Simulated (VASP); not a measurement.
# As (Pm-3m) in VASP: a series of runs, part 2 of 2

VASP 6.6.1.

### Step 4. Vibrations by perturbation theory, PBE

Contents of INCAR:

```
SYSTEM = As
ALGO = Normal
EDIFF = 1E-8
ENCUT = 520
GGA = PE
IBRION = 8
ISIF = 2
ISMEAR = -1
LASPH = .TRUE.
LCHARG = .FALSE.
LREAL = .FALSE.
LWAVE = .FALSE.
NELM = 100
NSW = 1
PREC = Accurate
SIGMA = 0.05
```

Contents of KPOINTS:

```
k-points
0
G
  7 7 7
  0 0 0
```

Contents of POSCAR:

```
As
1.0
    2.7036817444      0.0000000000      0.0000000000
    0.0000000000      2.7036817444      0.0000000000
    0.0000000000      0.0000000000      2.7036817444
As
1
Direct
    0.5000000000      0.5000000000      0.5000000000
```

Potentials or basis: VASP PAW PBE potentials, release 64 (As).

Launch:

```sh
$ cat potpaw_PBE.64/As/POTCAR > POTCAR
$ mpirun -np 1 vasp_std > vasp.out
```

OUTCAR:

```text
SYSTEM = As
   EDIFF = 1E-8
   ENCUT = 520
   GGA = PE
   IBRION = 8
   ISIF = 2
   ISMEAR = -1
   LASPH = .TRUE.
   LREAL = .FALSE.
   NELM = 100
   NSW = 1
   PREC = Accurate

 ion  position               nearest neighbor table
   1  0.500  0.500  0.500-

  LATTYP: Found a simple cubic cell.
 ALAT       =     2.7036817444

  Lattice vectors:

 A1 = (   2.7036817444,   0.0000000000,   0.0000000000)
 A2 = (   0.0000000000,   2.7036817444,   0.0000000000)
 A3 = (   0.0000000000,   0.0000000000,   2.7036817444)

Analysis of symmetry for initial positions (statically):
=====================================================================
 Subroutine PRICEL returns:
 Original cell was already a primitive cell.

 Routine SETGRP: Setting up the symmetry group for a
 simple cubic supercell.

 Subroutine GETGRP returns: Found 48 space group operations
[... 9 lines left out ...]

 Routine SETGRP: Setting up the symmetry group for a
 simple cubic supercell.

 Subroutine GETGRP returns: Found 48 space group operations
[... 11 lines left out ...]
                                     Primitive cell

  volume of cell :      19.7636

  direct lattice vectors                    reciprocal lattice vectors
     2.703681744  0.000000000  0.000000000     0.369866018  0.000000000  0.000000000
     0.000000000  2.703681744  0.000000000     0.000000000  0.369866018  0.000000000
     0.000000000  0.000000000  2.703681744     0.000000000  0.000000000  0.369866018

  length of vectors
     2.703681744  2.703681744  2.703681744     0.369866018  0.369866018  0.369866018
[... 322 lines left out ...]
  energy-cutoff  :      520.00
  volume of cell :       19.76
      direct lattice vectors                 reciprocal lattice vectors
     2.703681744  0.000000000  0.000000000     0.369866018  0.000000000  0.000000000
     0.000000000  2.703681744  0.000000000     0.000000000  0.369866018  0.000000000
     0.000000000  0.000000000  2.703681744     0.000000000  0.000000000  0.369866018

 POSITION                                       TOTAL-FORCE (eV/Angst)
 -----------------------------------------------------------------------------------
      1.35184      1.35184      1.35184         0.000000      0.000000      0.000000
 -----------------------------------------------------------------------------------
    total drift:                                0.000000      0.000000      0.000000

  FREE ENERGIE OF THE ION-ELECTRON SYSTEM (eV)
  ---------------------------------------------------
  free  energy   TOTEN  =        -4.5911144681 eV

  energy  without entropy=       -4.5868503224  energy(sigma->0) =       -4.58898240

[... ionic steps 2 to 3 ...]

--------------------------------------- Ionic step        4  -------------------------------------------

 Free energy of the ion-electron system (eV)
  ---------------------------------------------------
  ---------------------------------------------------
  free energy    TOTEN  =        -0.02939550 eV

  energy without entropy =       -0.02939550

------------------------ aborting loop because EDIFF is reached ----------------------------------------

 INTERNAL STRAIN TENSOR  FOR ION    1  DIRECTION 1   (eV/Angst):
 -----------------------------------------------------------------------------
    -0.04153 -0.00000  0.00000
     0.00000  0.01146  0.00000
     0.00000  0.00000  0.01146

 INTERNAL STRAIN TENSOR FOR ION    1 for displacements in x,y,z  (eV/Angst):
          X           Y           Z          XY          YZ          ZX
  --------------------------------------------------------------------------------
  x     0.00000     0.00000     0.00000     0.00000     0.00000     0.00000
  y     0.00000     0.00000     0.00000     0.00000     0.00000     0.00000
  z     0.00000     0.00000     0.00000     0.00000     0.00000     0.00000

 SECOND DERIVATIVES (NOT SYMMETRIZED)
 ------------------------------------
               1X          1Y          1Z
  1X    -0.000182    0.000000    0.000000
  1Y     0.000000   -0.000182    0.000000
  1Z     0.000000    0.000000   -0.000182

 Eigenvectors and eigenvalues of the dynamical matrix
 ----------------------------------------------------

   1 f  =    0.024374 THz     0.153148 2PiTHz    0.813039 cm-1     0.100804 meV
             X         Y         Z           dx          dy          dz
      1.351841  1.351841  1.351841     1.000000    0.000000    0.000000

   2 f  =    0.024374 THz     0.153148 2PiTHz    0.813039 cm-1     0.100804 meV
             X         Y         Z           dx          dy          dz
      1.351841  1.351841  1.351841     0.000000    1.000000    0.000000

   3 f  =    0.024374 THz     0.153148 2PiTHz    0.813039 cm-1     0.100804 meV
             X         Y         Z           dx          dy          dz
      1.351841  1.351841  1.351841     0.000000    0.000000    1.000000

--------------------------------------------------------------------------------------------------------

 ELASTIC MODULI CONTR FROM IONIC RELAXATION (kBar)
 Direction    XX          YY          ZZ          XY          YZ          ZX
 --------------------------------------------------------------------------------
 XX           0.0000      0.0000      0.0000      0.0000      0.0000      0.0000
 YY           0.0000      0.0000      0.0000      0.0000      0.0000      0.0000
 ZZ           0.0000      0.0000      0.0000      0.0000      0.0000      0.0000
 XY           0.0000      0.0000      0.0000      0.0000      0.0000      0.0000
 YZ           0.0000      0.0000      0.0000      0.0000      0.0000      0.0000
 ZX           0.0000      0.0000      0.0000      0.0000      0.0000      0.0000
 --------------------------------------------------------------------------------
```

stdout:

```text
POSCAR found type information on POSCAR As
 POSCAR found :  1 types and       1 ions
 scaLAPACK will be used
 LDA part: xc-table for (Slater+PW92), standard interpolation
 POSCAR, INCAR and KPOINTS ok, starting setup
 FFT: planning ... GRIDC
 FFT: planning ... GRID_SOFT
 FFT: planning ... GRID
 WAVECAR not read
 entering main loop
 Linear response reoptimize wavefunctions to high precision
 Linear response DOF=           1
 Linear response progress:
 first order change of Fermi-energy  -0.83817E-03
 force on displaced ion       1 direction 1 :  -0.000   0.000   0.000
 Linear response finished
```

Run time: 9.3 s. Hardware: 1 thread of Intel Xeon Platinum 8488C (Sapphire Rapids), shared host; peak memory 0.13 GiB.

### Step 5. Vibrations by perturbation theory, PBEsol

Contents of INCAR:

```
SYSTEM = As
PREC = Accurate ; ENCUT = 520
EDIFF = 1E-8 ; ISMEAR = -1
SIGMA = 0.05 ; LREAL = .False.
LASPH = .True. ; NELM = 60
ALGO = Normal ; ISIF = 2
LWAVE = .False. ; LCHARG = .True.
GGA = PS ; IBRION = 8
NSW = 1
```

Contents of KPOINTS:

```
Automatic mesh
0
Gamma
  7 7 7
  0 0 0
```

POSCAR is that of step 4.

Potentials or basis: VASP PAW PBE potentials, release 64 (As).

Launch:

```sh
$ cat potpaw_PBE.64/As/POTCAR > POTCAR
$ mpirun -np 1 vasp_std > vasp.out
```

OUTCAR:

```text
SYSTEM = As
   PREC = Accurate
   ENCUT = 520
   EDIFF = 1E-8
   ISMEAR = -1
   LREAL = .False.
   LASPH = .True.
   NELM = 60
   ISIF = 2
   GGA = PS
   IBRION = 8
   NSW = 1

 ion  position               nearest neighbor table
   1  0.500  0.500  0.500-

  LATTYP: Found a simple cubic cell.
 ALAT       =     2.7036817444

  Lattice vectors:

 A1 = (   2.7036817444,   0.0000000000,   0.0000000000)
 A2 = (   0.0000000000,   2.7036817444,   0.0000000000)
[... 411 lines left out ...]
  y     0.00000     0.00000     0.00000     0.00000     0.00000     0.00000
  z     0.00000     0.00000     0.00000     0.00000     0.00000     0.00000

 SECOND DERIVATIVES (NOT SYMMETRIZED)
 ------------------------------------
               1X          1Y          1Z
  1X    -0.000346   -0.000000    0.000000
  1Y     0.000000   -0.000346   -0.000000
  1Z     0.000000    0.000000   -0.000346

 Eigenvectors and eigenvalues of the dynamical matrix
 ----------------------------------------------------

   1 f  =    0.033590 THz     0.211050 2PiTHz    1.120430 cm-1     0.138916 meV
             X         Y         Z           dx          dy          dz
      1.351841  1.351841  1.351841     0.422885   -0.906183    0.000000

   2 f  =    0.033590 THz     0.211050 2PiTHz    1.120430 cm-1     0.138916 meV
             X         Y         Z           dx          dy          dz
      1.351841  1.351841  1.351841    -0.906183   -0.422885    0.000000

   3 f  =    0.033590 THz     0.211050 2PiTHz    1.120430 cm-1     0.138916 meV
             X         Y         Z           dx          dy          dz
      1.351841  1.351841  1.351841     0.000000    0.000000    1.000000

--------------------------------------------------------------------------------------------------------

 ELASTIC MODULI CONTR FROM IONIC RELAXATION (kBar)
 Direction    XX          YY          ZZ          XY          YZ          ZX
 --------------------------------------------------------------------------------
 XX           0.0000      0.0000      0.0000      0.0000      0.0000      0.0000
 YY           0.0000      0.0000      0.0000      0.0000      0.0000      0.0000
 ZZ           0.0000      0.0000      0.0000      0.0000      0.0000      0.0000
 XY           0.0000      0.0000      0.0000      0.0000      0.0000      0.0000
 YZ           0.0000      0.0000      0.0000      0.0000      0.0000      0.0000
 ZX           0.0000      0.0000      0.0000      0.0000      0.0000      0.0000
 --------------------------------------------------------------------------------
```

It took 10 s on 1 thread of Intel Xeon Platinum 8488C (Sapphire Rapids), shared host; peak memory 0.13 GiB.

Caveat: the PAW data sets were made with another functional, which shifts forces and pressure a little.

### Step 6. Elastic constants, PBE

Contents of INCAR:

```
SYSTEM = As
ALGO = Normal
EDIFF = 1E-8
ENCUT = 600
GGA = PE
IBRION = 6
ISIF = 3
ISMEAR = -1
LASPH = .TRUE.
LCHARG = .FALSE.
LREAL = .FALSE.
LWAVE = .FALSE.
NELM = 60
NFREE = 2
NSW = 1
POTIM = 0.015
PREC = Accurate
SIGMA = 0.05
```

Contents of KPOINTS:

```
k-points
0
G
  7 7 7
  0 0 0
```

POSCAR is that of step 5.

Potentials or basis: VASP PAW PBE potentials, release 64 (As).

Launch:

```sh
$ cat potpaw_PBE.64/As/POTCAR > POTCAR
$ mpirun -np 1 vasp_std > vasp.out
```

OUTCAR:

```text
SYSTEM = As
   EDIFF = 1E-8
   ENCUT = 600
   GGA = PE
   IBRION = 6
   ISIF = 3
   ISMEAR = -1
   LASPH = .TRUE.
   LREAL = .FALSE.
   NELM = 60
   NFREE = 2
   NSW = 1
   POTIM = 0.015
   PREC = Accurate

 ion  position               nearest neighbor table
   1  0.500  0.500  0.500-

  LATTYP: Found a simple cubic cell.
 ALAT       =     2.7036817444

  Lattice vectors:

 A1 = (   2.7036817444,   0.0000000000,   0.0000000000)
 A2 = (   0.0000000000,   2.7036817444,   0.0000000000)
 A3 = (   0.0000000000,   0.0000000000,   2.7036817444)

Analysis of symmetry for initial positions (statically):
=====================================================================
 Subroutine PRICEL returns:
 Original cell was already a primitive cell.

 Routine SETGRP: Setting up the symmetry group for a
 simple cubic supercell.

 Subroutine GETGRP returns: Found 48 space group operations
[... 9 lines left out ...]

 Routine SETGRP: Setting up the symmetry group for a
 simple cubic supercell.

 Subroutine GETGRP returns: Found 48 space group operations
[... 11 lines left out ...]
                                     Primitive cell

  volume of cell :      19.7636

  direct lattice vectors                    reciprocal lattice vectors
     2.703681744  0.000000000  0.000000000     0.369866018  0.000000000  0.000000000
     0.000000000  2.703681744  0.000000000     0.000000000  0.369866018  0.000000000
     0.000000000  0.000000000  2.703681744     0.000000000  0.000000000  0.369866018

  length of vectors
     2.703681744  2.703681744  2.703681744     0.369866018  0.369866018  0.369866018

  position of ions in fractional coordinates (direct lattice)
     0.500000000  0.500000000  0.500000000

  ion indices of the primitive-cell ions
   primitive index   ion index
                 1           1

----------------------------------------------------------------------------------------

 KPOINTS: k-points

Automatic generation of k-mesh.
 Grid dimensions read from file:
 generate k-points for:    7    7    7

 Generating k-lattice:

  Cartesian coordinates                     Fractional coordinates (reciprocal lattice)
     0.052838003  0.000000000  0.000000000     0.142857143  0.000000000  0.000000000
     0.000000000  0.052838003  0.000000000     0.000000000  0.142857143  0.000000000
     0.000000000  0.000000000  0.052838003     0.000000000  0.000000000  0.142857143

  Length of vectors
     0.052838003  0.052838003  0.052838003

  Shift w.r.t. Gamma in fractional coordinates (k-lattice)
     0.000000000  0.000000000  0.000000000

[... 85 lines left out ...]

 number of electron       5.0000001 magnetization

 Free energy of the ion-electron system (eV)
  ---------------------------------------------------
  ext. energy  EPLUGINS =         0.00000000
  ---------------------------------------------------
  free energy    TOTEN  =        -4.59114172 eV

  energy without entropy =       -4.58687760  energy(sigma->0) =       -4.58900966

------------------------ aborting loop because EDIFF is reached ----------------------------------------

  FORCE on cell =-STRESS in cart. coord.  units (eV):
  Direction    XX          YY          ZZ          XY          YZ          ZX
  --------------------------------------------------------------------------------------
  -------------------------------------------------------------------------------------
  Total        0.3396374      0.3396374      0.3396374     -0.0000000      0.0000000     -0.0000000
  in kB       27.5333724     27.5333724     27.5333724     -0.0000000      0.0000000     -0.0000000
  external PRESSURE =      27.5333724 kB  Pullay stress =       0.0000000 kB
[... 86 lines left out ...]
  FREE ENERGIE OF THE ION-ELECTRON SYSTEM (eV)
  ---------------------------------------------------
  free  energy   TOTEN  =        -4.5815089999 eV

  energy  without entropy=       -4.5775220362  energy(sigma->0) =       -4.57951552

[... ionic steps 4 to 12 ...]

--------------------------------------- Ionic step       13  -------------------------------------------

 number of electron       5.0000001 magnetization

------------------------ aborting loop because EDIFF is reached ----------------------------------------
[... 65 lines left out ...]
--------------------------------------- Ionic step       15  -------------------------------------------

 number of electron       5.0000000 magnetization

 Free energy of the ion-electron system (eV)
  ---------------------------------------------------
  ext. energy  EPLUGINS =         0.00000000
  ---------------------------------------------------
  free energy    TOTEN  =        -4.59114130 eV

  energy without entropy =       -4.58687718  energy(sigma->0) =       -4.58900924

 E-fermi :   5.8068     XC(G=0): -10.4317

 val. band max:        5.3942724425   @ k =   0.4286   0.2857   0.1429
 cond. band min:       5.8574288426   @ k =   0.4286   0.2857   0.2857
 fundamental gap:      0.4631564001
 Fermi energy:         5.8068473146

 k-point     1 :       0.0000    0.0000    0.0000
  band No.  band energies     occupation
      1      -9.0417      2.00000
      2      10.0946      0.00000
      3      10.0946      0.00000
      4      10.0946      0.00000
      5      14.4340      0.00000
      6      14.4340      0.00000
[... 197 lines left out ...]
  FREE ENERGIE OF THE ION-ELECTRON SYSTEM (eV)
  ---------------------------------------------------
  free  energy   TOTEN  =        -4.5911412952 eV

  energy  without entropy=       -4.5868771761  energy(sigma->0) =       -4.58900924

 INTERNAL STRAIN TENSORS FROM STRAINED CELLS
 ============================================

 INTERNAL STRAIN TENSOR FOR ION    1 for displacements in x,y,z  (eV/Angst):
          X           Y           Z          XY          YZ          ZX
  --------------------------------------------------------------------------------
  x     0.00000     0.00000     0.00000     0.00000     0.00000     0.00000
  y     0.00000     0.00000     0.00000     0.00000     0.00000     0.00000
  z     0.00000     0.00000     0.00000     0.00000     0.00000     0.00000

 INTERNAL STRAIN TENSORS FROM DISPLACED ATOMS
 ============================================

 INTERNAL STRAIN TENSOR FOR ION    1 for displacements in x,y,z  (eV/Angst):
          X           Y           Z          XY          YZ          ZX
  --------------------------------------------------------------------------------
  x     0.00000     0.00000     0.00000     0.00000     0.00000     0.00000
  y     0.00000     0.00000     0.00000     0.00000     0.00000     0.00000
  z     0.00000     0.00000     0.00000     0.00000     0.00000     0.00000

 Eigenvectors and eigenvalues of the dynamical matrix
 ----------------------------------------------------

   1 f  =    0.000000 THz     0.000000 2PiTHz    0.000000 cm-1     0.000000 meV
             X         Y         Z           dx          dy          dz
      1.351841  1.351841  1.351841     0.000000    1.000000    0.000000

   2 f  =    0.000000 THz     0.000000 2PiTHz    0.000000 cm-1     0.000000 meV
             X         Y         Z           dx          dy          dz
      1.351841  1.351841  1.351841     1.000000    0.000000    0.000000

   3 f  =    0.000000 THz     0.000000 2PiTHz    0.000000 cm-1     0.000000 meV
             X         Y         Z           dx          dy          dz
      1.351841  1.351841  1.351841     0.000000    0.000000    1.000000

--------------------------------------------------------------------------------------------------------

 ELASTIC MODULI CONTR FROM IONIC RELAXATION (kBar)
 Direction    XX          YY          ZZ          XY          YZ          ZX
 --------------------------------------------------------------------------------
 XX           0.0000      0.0000      0.0000      0.0000      0.0000      0.0000
 YY           0.0000      0.0000      0.0000      0.0000      0.0000      0.0000
 ZZ           0.0000      0.0000      0.0000      0.0000      0.0000      0.0000
 XY           0.0000      0.0000      0.0000      0.0000      0.0000      0.0000
 YZ           0.0000      0.0000      0.0000      0.0000      0.0000      0.0000
 ZX           0.0000      0.0000      0.0000      0.0000      0.0000      0.0000
 --------------------------------------------------------------------------------

 TOTAL ELASTIC MODULI (kBar)
 Direction    XX          YY          ZZ          XY          YZ          ZX
 --------------------------------------------------------------------------------
 XX        3091.6302   -152.7815   -152.7815     -0.0000      0.0000      0.0000
 YY        -152.7815   3091.6302   -152.7815      0.0000      0.0000     -0.0000
 ZZ        -152.7815   -152.7815   3091.6302      0.0000     -0.0000      0.0000
 XY          -0.0000      0.0000      0.0000    113.7615      0.0000      0.0000
 YZ           0.0000      0.0000     -0.0000      0.0000    113.7615      0.0000
 ZX           0.0000     -0.0000      0.0000      0.0000      0.0000    113.7615
 --------------------------------------------------------------------------------
```

It took 47 s on 1 thread of Intel Xeon Platinum 8488C (Sapphire Rapids), shared host; peak memory 0.16 GiB.

What came out:

| Quantity | Value |
| --- | --- |
| Elastic constants C11, C12, C44 | 312, -13, 11 GPa |
| Voigt bulk modulus | 96 GPa |

Elastic tensor in Voigt notation (GPa, in the Cartesian axes of the cell as first typed):
```
312 -13 -13   0   0   0
-13 312 -13   0   0   0
-13 -13 312   0   0   0
  0   0   0  11   0   0
  0   0   0   0  11   0
  0   0   0   0   0  11
```

Clamped-ion elastic tensor (GPa):
```
312 -13 -13   0   0   0
-13 312 -13   0   0   0
-13 -13 312   0   0   0
  0   0   0  11   0   0
  0   0   0   0  11   0
  0   0   0   0   0  11
```

Pressure term: the cell is under a pressure of 2.8 GPa, the mean of the first three numbers on the first "in kB" line of OUTCAR. With IBRION = 6, VASP's tables follow a convention in which the nine constants of the upper-left block (C11, C12, …, C33) lack the cell's pressure, while stability, moduli and sound speeds follow from the slopes of stress against strain, which include it. So 2.8 GPa was added to those nine, and the others, such as C44, are unchanged. That makes C11 312 GPa in place of 309, and the Voigt bulk modulus 96 GPa in place of 93. The table in the OUTCAR excerpt is as VASP printed it.

Caveat: the cell is under stress, which shifts elastic constants.
